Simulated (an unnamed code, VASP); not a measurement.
**One calculation of TiSi2, two programs**

```
CELL_PARAMETERS angstrom
5.95160 0.00000 0.00000
0.21325 5.94778 0.00000
0.00000 0.00000 20.00747
ATOMIC_POSITIONS crystal
Ti 0.00000 0.75000 0.35184
Ti 0.50000 0.75000 0.40986
Ti 0.50000 0.25000 0.47025
Ti 0.00000 0.25000 0.52975
Ti 0.00000 0.75000 0.59014
Ti 0.50000 0.75000 0.64816
Si 0.28635 0.42298 0.35951
Si 0.71365 0.07702 0.35951
Si 0.17829 0.07051 0.40597
Si 0.82171 0.42949 0.40597
Si 0.84246 0.90429 0.47050
Si 0.15754 0.59571 0.47050
Si 0.65754 0.59571 0.52950
Si 0.34246 0.90429 0.52950
Si 0.32171 0.42949 0.59403
Si 0.67829 0.07051 0.59403
Si 0.21365 0.07702 0.64049
Si 0.78635 0.42298 0.64049
```

Alike in both runs: functional PBE; k mesh 5 × 5 × 1; occupations methfessel-paxton of order 1, width 0.1 eV; no spin polarisation.

The unnamed code relaxed the structure, and its values are those at the end. VASP's run is a single point on that final structure, the one shown.

```csv
,VASP,unnamed code
version,VASP 6.6.1,unnamed code
potentials or method,"VASP PAW PBE potentials, release 64 (Ti_sv, Si)","scalar-relativistic, plane waves, PAW"
plane-wave cutoff (eV),400,600
valence electrons in the cell,120,120
```

The unnamed code gave:

| Property | Result |
| --- | --- |
| gap on the k mesh at the Fermi level (eV) | none |
| rms of the force components (eV/Å) | 0.028 |

Q: Which values does VASP return?

A: gap on the k mesh at the Fermi level (eV): none; rms of the force components (eV/Å): 0.030.

A gap of «none» marks a metal or a gap that the smearing closes.

How long it took:

|  | unnamed code | VASP |
| --- | --- | --- |
| wall time | 28 s | not given |
| run on | 2 threads | 1 core |
| processor | AMD EPYC 7R13 (Zen 3) | virtual AMD Turin |
| GPUs | 1 NVIDIA H100 GPU | none |
| launch command | not recorded | `mpirun -np 1 vasp_std > vasp.out` |

Each run was timed once on a host shared with other jobs, which can slow it. The unnamed code's time covers its whole relaxation, of 9 steps. The unnamed code was a development build. These times show the scale of the cost.
